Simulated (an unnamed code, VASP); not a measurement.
Si in VASP and in the unnamed code

```
Si
1.0
     0.00339    2.71547    2.71547
     2.71886    0.00000    2.71886
     2.71547    2.71547    0.00339
Si
2
Cartesian
  2.7189 2.7155 2.7189
  4.0783 4.0732 4.0783
```

Change from the starting cell: strain +0.0025 x Voigt [0, 0, 0, 0, 1, 0], atoms carried along.

Alike in both runs: task single point; functional r2SCAN; k mesh 10 × 10 × 10; occupations gaussian, width 0.05 eV; no spin polarisation.

|  | VASP | unnamed code |
| --- | --- | --- |
| version | VASP 6.6.1 | unnamed code |
| potentials or method | VASP PAW PBE potentials, release 64 (Si) | scalar-relativistic, plane waves, PAW |
| plane-wave cutoff (eV) | 520 | 500 |
| valence electrons in the cell | 8 | 8 |

The unnamed code gave:

- gap on the k mesh at the Fermi level (eV): 0.76
- least direct gap on the mesh (eV): 2.72
- pressure (GPa): 0.7
- traceless stress, the component that is largest in VASP (GPa): -0.27
- rms of the force components (eV/Å): 0.014

Task: Which values does VASP return?

Result: gap on the k mesh at the Fermi level (eV): 0.78; least direct gap on the mesh (eV): 2.74; pressure (GPa): 0.5; traceless stress, the component that is largest in VASP (GPa): -0.27; rms of the force components (eV/Å): 0.014.

VASP's potentials were made for PBE, not for r2SCAN. Atom by atom the forces differ by 0.000 eV/Å (rms over components). The functional is the same, so the differences come from potentials, cutoffs and numerics.

Run times:

|  | VASP | unnamed code |
| --- | --- | --- |
| wall time | not given | 5.8 s |
| run on | 1 core | 1 thread |
| processor | Intel Xeon 8259CL | AMD EPYC 7R43 (Zen 3) |
| launch command | `mpirun -np 1 vasp_std > vasp.out` | `dft run input.yaml --threads 1 --pin off --max-ram 2560MiB --backend cpu --events-out ev --progress --plain --runs-dir out` |

Each time is that of a single run on a shared host, so it is rough. A run may also have computed things that aren't shown. The unnamed code was a development build. These times show the scale of the cost.
